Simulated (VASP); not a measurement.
Wanted: the native input for a VASP 6.6.1 run.

```yaml
Task: single point
Functional: PBE
Potentials_or_basis: VASP PAW PBE potentials, release 64 (Zr_sv, O)
Cutoff: 600 eV
k_mesh: 6 × 6 × 6
Occupations: fermi-dirac, width 0.02 eV
Spin: no spin polarisation
Dipole_correction: no
Further_INCAR_settings: ALGO = Normal; EDIFF = 1e-06; NBANDS = 60
```

The structure of ZrO2 lies in POSCAR:

```
ZrO2
1.0
    5.2948354523      0.0000000000      0.0000000000
    0.0000000000      5.1015638920      0.0000000000
    0.0000000000      0.0000000000      5.1106234964
Zr O
4 8
Direct
    0.9696137033      0.7339349617      0.7511541420
    0.0303862967      0.2660650383      0.2511541420
    0.4696137033      0.2660650383      0.7511541420
    0.5303862967      0.7339349617      0.2511541420
    0.6347965555      0.9332135501      0.8941793223
    0.3652034445      0.0667864499      0.3941793223
    0.1347965555      0.0667864499      0.8941793223
    0.8652034445      0.9332135501      0.3941793223
    0.7716304000      0.4641887598     -0.0013334643
    0.2283696000      0.5358112402      0.4986665357
    0.2716304000      0.5358112402     -0.0013334643
    0.7283696000      0.4641887598      0.4986665357
```

These files were run (other wordings do the same):

INCAR

```
  ALGO = Normal
  EDIFF = 1E-6
  ENCUT = 600
  GGA = PE
  GGA_COMPAT = False
  ISIF = 2
  ISMEAR = -1
  LASPH = True
  LCHARG = False
  LREAL = False
  LWAVE = False
  NBANDS = 60
  NELM = 120
  PREC = Accurate
  SIGMA = 0.02
```

KPOINTS

```
k-points
0
Gamma
  6 6 6
```

Potentials or basis: VASP PAW PBE potentials, release 64 (Zr_sv, O).

The run is started by

```console
$ cat potpaw_PBE.64/Zr_sv/POTCAR potpaw_PBE.64/O/POTCAR > POTCAR
$ mpirun -np 1 vasp_std > vasp.out
```

Results of the run:

```json
{"Pressure": "1.6 GPa", "Largest force": "0.009 eV/Å", "Band gap on the k mesh": "3.87 eV (least direct gap 3.99 eV)"}
```

It took 16 min on 1 thread of Intel Xeon 8259CL, on a shared host, peak memory 0.57 GiB.
